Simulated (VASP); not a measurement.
Here is a VASP 6.6.1 calculation.

INCAR

```
SYSTEM = ZnS
PREC     = Accurate       ! precision mode
ENCUT    = 500            ! plane-wave cutoff, eV
EDIFF    = 1E-8           ! SCF threshold, eV
ISMEAR   = 0              ! smearing method
SIGMA    = 0.01           ! smearing width, eV
LREAL    = .FALSE.        ! projectors in reciprocal space
LASPH    = .TRUE.         ! aspherical terms in the spheres
NELM     = 120            ! most SCF steps
ALGO     = Normal         ! electronic algorithm
ISIF     = 2              ! what is computed and relaxed
LWAVE    = .FALSE.        ! write WAVECAR
LCHARG   = .FALSE.        ! write CHGCAR
IBRION   = 8              ! ionic algorithm
NSW      = 1              ! ionic steps
LEPSILON = .TRUE.         ! dielectric tensor by DFPT
GGA_COMPAT= .FALSE.
```

KPOINTS

```
Automatic mesh
0
G
  10 10 10
  0 0 0
```

File POSCAR:

```
ZnS
1.0
    0.0000000000      2.6936828800      2.6936828800
    2.6936828800      0.0000000000      2.6936828800
    2.6936828800      2.6936828800      0.0000000000
Zn S
1 1
Direct
    0.0000000000      0.0000000000      0.0000000000
    0.7500000000      0.7500000000      0.7500000000
```

Potentials or basis: VASP PAW LDA potentials, release 64 (Zn, S).

The run is started by

```sh
$ cat potpaw_LDA.64/Zn/POTCAR potpaw_LDA.64/S/POTCAR > POTCAR
$ mpirun -np 1 vasp_std > vasp.out
```

Problem. Predict the electronic dielectric tensor (diagonal).

Solution. 6.19.

Problem. Predict the Born charges (mean of the diagonal).

Solution. Zn +1.98; S -1.98 e.

Problem. Estimate the highest phonon frequency at Γ, LO-TO splitting left out.

Solution. 267 cm⁻¹.

Phonon frequencies in cm⁻¹ (negative: imaginary):
| q point | frequencies |
| --- | --- |
| (0.000, 0.000, 0.000) | 0 0 0 267 267 267 |

Caveat: the cell stands under pressure or tension, which shifts response properties.

Run time: the LDA phonon run behind this took 9.3 min of wall time on one MPI rank of Intel Xeon 8481C. The host was shared, so the time is rough.
